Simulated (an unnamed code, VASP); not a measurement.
## Si23H4O48: VASP beside the unnamed code

```
CELL_PARAMETERS angstrom
9.83160 0.00000 0.00000
-4.91580 8.51441 0.00000
0.00000 0.00000 10.81820
ATOMIC_POSITIONS crystal
Si 0.26684 0.00098 0.16347
Si 0.00285 0.27037 0.33570
Si 0.23061 0.23541 0.00010
Si 0.26535 0.99775 0.66365
Si 0.99321 0.26636 0.83503
Si 0.23231 0.22851 0.50175
Si 0.26828 0.50274 0.16721
Si 0.99978 0.76761 0.33315
Si 0.23386 0.73303 0.99665
Si 0.99892 0.76669 0.83271
Si 0.23443 0.73561 0.49762
Si 0.76924 0.00430 0.16724
Si 0.49845 0.26709 0.33264
Si 0.72664 0.23202 0.00030
Si 0.76572 0.00123 0.66690
Si 0.49457 0.26577 0.83203
Si 0.73277 0.23381 0.49924
Si 0.76517 0.50083 0.16730
Si 0.50119 0.77037 0.33205
Si 0.73508 0.73690 0.00121
Si 0.76319 0.49956 0.66634
Si 0.50465 0.76921 0.83163
Si 0.73275 0.73549 0.49969
O 0.06877 0.20662 0.44624
O 0.29612 0.36583 0.10991
O 0.14021 0.43474 0.27866
O 0.20246 0.06990 0.05539
O 0.36238 0.29444 0.39136
O 0.43070 0.13842 0.22135
O 0.06543 0.20987 0.94571
O 0.30388 0.35177 0.61665
O 0.13567 0.42902 0.77808
O 0.19971 0.05743 0.54993
O 0.35846 0.29582 0.88797
O 0.42848 0.13645 0.72173
O 0.06790 0.70632 0.44383
O 0.29912 0.86841 0.10315
O 0.13683 0.93004 0.27352
O 0.20408 0.56985 0.05801
O 0.36398 0.79940 0.38658
O 0.43429 0.64068 0.22152
O 0.06775 0.70498 0.94236
O 0.29936 0.86433 0.60902
O 0.13503 0.93004 0.77389
O 0.20585 0.56995 0.55544
O 0.35939 0.78706 0.88338
O 0.45745 0.64843 0.71430
O 0.56833 0.20467 0.44119
O 0.79072 0.36288 0.10970
O 0.63447 0.43318 0.27686
O 0.70322 0.06912 0.05732
O 0.86583 0.29920 0.39139
O 0.93374 0.14158 0.22412
O 0.56175 0.20462 0.94369
O 0.79140 0.36227 0.61097
O 0.63035 0.43231 0.77517
O 0.70537 0.06909 0.55548
O 0.85400 0.29271 0.88822
O 0.93076 0.13663 0.72449
O 0.56846 0.70787 0.44230
O 0.79902 0.86851 0.11014
O 0.63944 0.93563 0.27729
O 0.70548 0.57144 0.05743
O 0.86379 0.79712 0.38999
O 0.93059 0.63562 0.22438
O 0.56975 0.70901 0.94538
O 0.79447 0.86456 0.61073
O 0.63681 0.93933 0.77827
O 0.70413 0.56993 0.55610
O 0.86338 0.79661 0.88968
O 0.92852 0.63351 0.72462
H 0.45300 0.56150 0.72383
H 0.22975 0.35611 0.67555
H 0.30280 0.58497 0.59564
H 0.11633 0.47967 0.70696
```

Alike in both runs: task single point; functional r2SCAN; k mesh 1 × 1 × 1; occupations gaussian, width 0.02 eV; no spin polarisation.

```csv
,VASP,unnamed code
version,VASP 6.6.1,unnamed code
potentials or method,"VASP PAW PBE potentials, release 64 (Si, O, H)","scalar-relativistic, plane waves, PAW"
plane-wave cutoff (eV),520,500
valence electrons in the cell,384,384
```

The unnamed code gave:

```
gap on the k mesh at the Fermi level (eV) : 6.38
least direct gap on the mesh (eV)         : 6.38
```

**Question.** Which values does VASP return?

**Answer.** gap on the k mesh at the Fermi level (eV): 6.37; least direct gap on the mesh (eV): 6.37.

VASP's potentials were made for PBE, not for r2SCAN.

Time and hardware:

|  | VASP | unnamed code |
| --- | --- | --- |
| wall time | not given | 13 s |
| run on | 1 core | 4 threads |
| processor | Intel Xeon Platinum 8259CL (Skylake/Cascade Lake) | AMD EPYC 7R13 (Zen 3) |
| launch command | `mpirun -np 1 vasp_gam > vasp.out` | `dft run input.yaml --threads 4 --pin off --max-ram 16384MiB --backend cpu --events-out ev --progress --plain --runs-dir out` |

Each time is that of a single run on a host shared with other jobs, which can slow it. A run may also have computed things that aren't shown. The unnamed code was a development build. These times show the scale of the cost.
